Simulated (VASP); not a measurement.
# Zr3Si2F: single point with PBE

Crystal: Zr3Si2F.

```xyz
6
Lattice="2.8660 0.0000 0.0000 0.0000 2.8660 0.0000 0.0000 0.0000 13.3962" Properties=species:S:1:pos:R:3 pbc="T T T"
Zr    0.0000    0.0000    4.7683
Zr    0.0000    0.0000    8.6278
Zr    1.4330    1.4330    0.0000
Si    1.4330    0.0000    2.4417
Si    0.0000    1.4330   10.9545
F     1.4330    1.4330    6.6981
```

The cell was generated, and may not be a known phase.

```yaml
Program: VASP 6.6.1
Task: single point
Functional: PBE
Potentials_or_basis: VASP PAW PBE potentials, release 64 (Zr_sv, Si, F)
Cutoff: 520 eV
k_mesh: 6 × 6 × 2
Occupations: gaussian, width 0.1 eV
Spin: no spin polarisation
```

```json
{
 "Pressure": "0.1 GPa",
 "Largest force": "0.004 eV/Å",
 "Band gap on the k mesh": "zero (an odd number of electrons rules out a gap without spin polarisation)"
}
```

Forces in eV/Å, atoms in the order of the input:
```
Zr   0.000  0.000  0.004
Zr   0.000  0.000 -0.004
Zr   0.000  0.000  0.000
Si   0.000  0.000  0.004
Si   0.000  0.000 -0.004
F    0.000  0.000  0.000
```

Stress tensor (GPa, compression positive):
```
0.14 0.00 0.00
0.00 0.14 0.00
0.00 0.00 0.06
```

Levels at points of the mesh, in eV from the Fermi level:
| k point | band 23 | band 24 | band 25 | band 26 | band 27 | band 28 | band 29 | band 30 |
| --- | --- | --- | --- | --- | --- | --- | --- | --- |
| (0.00, 0.00, 0.00) | -1.83 | -1.57 | -1.32 | -0.99 | 0.59 | 2.96 | 2.96 | 3.29 |
| (0.50, 0.00, 0.00) | -1.11 | -0.83 | -0.54 | -0.16 | 0.58 | 1.63 | 2.52 | 2.69 |
| (0.50, 0.50, 0.00) | -1.54 | -1.25 | -1.25 | -1.15 | -0.43 | -0.05 | -0.05 | 1.94 |
| (0.00, 0.00, 0.50) | -1.87 | -1.64 | -1.16 | -1.12 | 0.68 | 2.98 | 2.98 | 3.24 |
| (0.50, 0.00, 0.50) | -1.15 | -0.88 | -0.58 | -0.33 | 0.72 | 2.13 | 2.52 | 2.69 |
| (0.50, 0.50, 0.50) | -1.29 | -1.29 | -1.17 | -0.99 | -0.70 | 0.06 | 0.06 | 1.75 |

It took 46 s on 1 thread of Intel(R) Xeon(R) 6975P-C (Granite Rapids), on a shared host, peak memory 0.26 GiB.

Caveat: the k points lie up to 0.37 Å⁻¹ apart, too coarse for converged energies and pressures of a metal; an odd number of electrons without spin polarisation forces a metal; a magnetic or distorted state may lie lower.
